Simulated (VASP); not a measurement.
# Li8Hf5N8 (a cell with a defect): single point with PBEsol

System: Li8Hf5N8 (a cell with a defect).

```xyz
21
Lattice="6.4742 0.0000 0.0000 -3.2371 5.6069 0.0000 0.0000 0.0000 5.4236" Properties=species:S:1:pos:R:3 pbc="T T T"
Li    1.6186    0.9345    2.0761
Li    0.0000    1.8690    3.3475
Li    0.0000    3.7379    2.0761
Li   -1.6186    4.6724    3.3475
Li    4.8557    0.9345    2.0761
Li    3.2371    1.8690    3.3475
Li    3.2371    3.7379    2.0761
Li    1.6186    4.6724    3.3475
Hf    0.0000    0.0000    0.0000
Hf   -1.6186    2.8034    0.0000
Hf    3.2371    0.0000    0.0000
Hf    1.6186    2.8034    0.0000
Hf    0.0000    0.0000    2.7118
N     1.6186    0.9345    4.2271
N     0.0000    1.8690    1.1965
N     0.0000    3.7379    4.2271
N    -1.6186    4.6724    1.1965
N     4.8557    0.9345    4.2271
N     3.2371    1.8690    1.1965
N     3.2371    3.7379    4.2271
N     1.6186    4.6724    1.1965
```

```
Program                : VASP 6.6.1
Task                   : single point
Functional             : PBEsol
Potentials or basis    : VASP PAW PBE potentials, release 64 (Li_sv, Hf_pv, N)
Cutoff                 : 650 eV
k mesh                 : 2 × 2 × 2
Occupations            : fermi-dirac, width 0.02 eV
Spin                   : no spin polarisation
Dipole correction      : no
Charge                 : -2
Further INCAR settings : ALGO = Normal; EDIFF = 1e-06; NBANDS = 73; NELECT = 116.0
```

```
Largest force : 4.920 eV/Å
```

Forces on the atoms (eV/Å):
```
Li   3.869  2.234 -2.063
Li   0.000  4.467  2.063
Li   0.000  0.000 -0.427
Li   3.869 -2.234  2.063
Li  -3.869  2.234 -2.063
Li   0.000  0.000  0.427
Li   0.000 -4.467 -2.063
Li  -3.869 -2.234  2.063
Hf   0.000  0.000  0.000
Hf   0.000  0.000  0.000
Hf   0.000  0.000  0.000
Hf   0.000  0.000  0.000
Hf   0.000  0.000  0.000
N   -0.485 -0.280 -2.211
N    0.000 -0.560  2.211
N    0.000  0.000 -0.831
N   -0.485  0.280  2.211
N    0.485 -0.280 -2.211
N    0.000  0.000  0.831
N    0.000  0.560 -2.211
N    0.485  0.280  2.211
```

Levels at points of the mesh, in eV from the Fermi level:
```tsv
k point	band 55	band 56	band 57	band 58	band 59	band 60	band 61	band 62
(0.00, 0.00, 0.00)	-2.85	-2.56	-1.06	-1.06	0.01	0.01	0.32	1.13
(0.50, 0.00, 0.00)	-3.33	-2.01	-0.06	0.22	0.49	0.91	1.06	1.45
(0.00, 0.00, 0.50)	-3.29	-0.69	-0.69	-0.57	0.37	0.48	0.48	1.07
(0.50, 0.00, 0.50)	-3.60	-0.45	-0.20	-0.11	-0.03	0.60	0.98	1.20
```

It took 2.4 min on 1 thread of Intel(R) Xeon(R) Platinum 8259CL CPU @ 2.50GHz (Skylake/Cascade Lake), on a shared host, peak memory 0.39 GiB.

Caveat: the k points lie up to 0.58 Å⁻¹ apart; the cell carries a net charge on a neutralising background, which shifts energy and pressure; the cell is charged against a uniform background, so pressure and absolute levels hang on convention; the PAW data sets were made with another functional, which shifts forces and pressure a little; spin-orbit coupling is left out, which moves the levels of the heavy elements.
